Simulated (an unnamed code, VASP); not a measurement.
## Al7BN8 in VASP and in the unnamed code

File INCAR:

```
SYSTEM = Al7BN8
  ALGO = Normal
  EDIFF = 1E-7
  EDIFFG = -0.004
  ENCUT = 520
  GGA = CA
  GGA_COMPAT = .FALSE.
  IBRION = 2
  ISIF = 2
  ISMEAR = 0
  LASPH = .TRUE.
  LCHARG = .FALSE.
  LREAL = .FALSE.
  LWAVE = .FALSE.
  NELM = 120
  NELMIN = 4
  NSW = 80
  PREC = Accurate
  SIGMA = 0.01
```

KPOINTS

```
k-points
0
G
  4 4 5
  0 0 0
```

Contents of POSCAR:

```
Al7BN8
1.0
    6.0594398374      0.0000000000      0.0000000000
   -3.0297199187      5.2476288319      0.0000000000
    0.0000000000      0.0000000000      4.8310768557
Al B N
7 1 8
Direct
    0.3282725421      0.1717274579      0.4973220349
    0.1654572899      0.8327286450      0.0004757633
    0.3282725421      0.6565450841      0.4973220349
    0.6672713550      0.3345427101      0.0004757633
    0.8434549159      0.1717274579      0.4973220349
    0.6672713550      0.8327286450      0.0004757633
    0.8333333333      0.6666666667      0.5018061826
    0.1666666667      0.3333333333      0.0069711312
    0.1666666667      0.3333333333      0.3346488839
    0.3161419084      0.1838580916      0.8904037609
    0.1690039463      0.8345019732      0.3876419291
    0.3161419084      0.6322838168      0.8904037609
    0.6654980268      0.3309960537      0.3876419291
    0.8677161832      0.1838580916      0.8904037609
    0.6654980268      0.8345019732      0.3876419291
    0.8333333333      0.6666666667      0.8850433376
```

Input for the unnamed code:

```yaml
crystal:
  lattice:
    - [6.0594398374, 0.0, 0.0]
    - [-3.0297199187, 5.2476288319, 0.0]
    - [0.0, 0.0, 4.8310768557]
  atoms:
    - { symbol: Al, position: [0.3282725421, 0.1717274579, 0.4973220349] }
    - { symbol: Al, position: [0.1654572899, 0.832728645, 0.0004757633] }
    - { symbol: Al, position: [0.3282725421, 0.6565450841, 0.4973220349] }
    - { symbol: Al, position: [0.667271355, 0.3345427101, 0.0004757633] }
    - { symbol: Al, position: [0.8434549159, 0.1717274579, 0.4973220349] }
    - { symbol: Al, position: [0.667271355, 0.832728645, 0.0004757633] }
    - { symbol: Al, position: [0.8333333333, 0.6666666667, 0.5018061826] }
    - { symbol: B, position: [0.1666666667, 0.3333333333, 0.0069711312] }
    - { symbol: "N", position: [0.1666666667, 0.3333333333, 0.3346488839] }
    - { symbol: "N", position: [0.3161419084, 0.1838580916, 0.8904037609] }
    - { symbol: "N", position: [0.1690039463, 0.8345019732, 0.3876419291] }
    - { symbol: "N", position: [0.3161419084, 0.6322838168, 0.8904037609] }
    - { symbol: "N", position: [0.6654980268, 0.3309960537, 0.3876419291] }
    - { symbol: "N", position: [0.8677161832, 0.1838580916, 0.8904037609] }
    - { symbol: "N", position: [0.6654980268, 0.8345019732, 0.3876419291] }
    - { symbol: "N", position: [0.8333333333, 0.6666666667, 0.8850433376] }
scf:
  occupations: { method: fixed }
output:
  forces: true
  stress: true
  eigenvalues: true
  polarization: { axes: [b3], string_points: 12 }
hamiltonian:
  xc: lda
kpoints:
  mp_grid: { grid: [4, 4, 5] }
relax:
  f_tol: 0.004
```

Alike in both runs: task relaxation of the atoms; functional LDA; k mesh 4 × 4 × 5; no spin polarisation.

|  | VASP | unnamed code |
| --- | --- | --- |
| version | VASP 6.6.1 | unnamed code |
| potentials or method | VASP PAW LDA potentials, release 64 (Al, B, N) | scalar-relativistic, plane waves, PAW |
| plane-wave cutoff (eV) | 520 | 420 |
| occupations | gaussian, width 0.01 eV | fixed |
| valence electrons in the cell | 64 | 64 |

|  | VASP | unnamed code | unnamed code less VASP |
| --- | --- | --- | --- |
| gap on the k mesh at the Fermi level, each at its own relaxed structure (eV) | 3.82 | 3.85 | +0.022 |

LDA's correlation is that of Perdew and Zunger in VASP and of Perdew and Wang (1992) in the unnamed code. The unnamed code's warnings: stress scf threshold loose.

Cost of the runs:

- unnamed code: 2.9 s of wall time on 8 threads of an AMD EPYC 9R45 (Zen 5), started by `dft run input.yaml --threads 8 --pin off --max-ram 20480MiB --backend cpu --events-out ev --progress --plain --runs-dir out`.

Each time is that of a single run on a host shared with other jobs, which can slow it. The unnamed code's time covers its whole relaxation, of 2 steps. The unnamed code was a development build. These times show the scale of the cost.
